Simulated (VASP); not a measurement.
MoS2: single point with PBEsol+D3(BJ)

System: MoS2, a slab with vacuum.

```xyz
3
Lattice="3.1908 0.0000 0.0000 -1.5954 2.7633 0.0000 0.0000 0.0000 25.9200" Properties=species:S:1:pos:R:3 pbc="T T T"
S     1.5954    0.9211    7.8908
S     1.5954    0.9211   10.9617
Mo    0.0000    1.8422    9.4294
```

```yaml
Program: VASP 6.6.1
Task: single point
Functional: PBEsol
Dispersion: D3(BJ)
Potentials_or_basis: VASP PAW PBE potentials, release 64 (S, Mo_sv)
Cutoff: 400 eV
k_mesh: 12 × 12 × 1
Occupations: gaussian, width 0.04 eV
Spin: no spin polarisation
Dipole_correction: yes
Further_INCAR_settings: ALGO = Normal; EDIFF = 1e-06; NBANDS = 20; NELMDL = -8
```

```json
{
 "Largest force": "0.117 eV/Å",
 "Band gap on the k mesh": "1.45 eV (least direct gap 1.62 eV)",
 "Dispersion energy per atom": "-0.239 eV"
}
```

Forces on the atoms (eV/Å):
```
S    0.000  0.000 -0.020
S    0.000  0.000  0.117
Mo   0.000  0.000 -0.098
```

Levels at points of the mesh, in eV from the valence-band top:
| k point | band 11 | band 12 | band 13 | band 14 | band 15 | band 16 |
| --- | --- | --- | --- | --- | --- | --- |
| (0.00, 0.00, 0.00) | -1.73 | -1.73 | 0.00 | 2.65 | 2.65 | 2.99 |
| (0.50, 0.00, 0.00) | -1.89 | -1.16 | -0.75 | 2.09 | 2.63 | 3.81 |

Wall time 110 s on 1 thread of Intel(R) Xeon(R) Processor (Emerald Rapids), on a shared host, peak memory 0.31 GiB.

Caveat: the PAW data sets were made with another functional, which shifts forces and pressure a little.
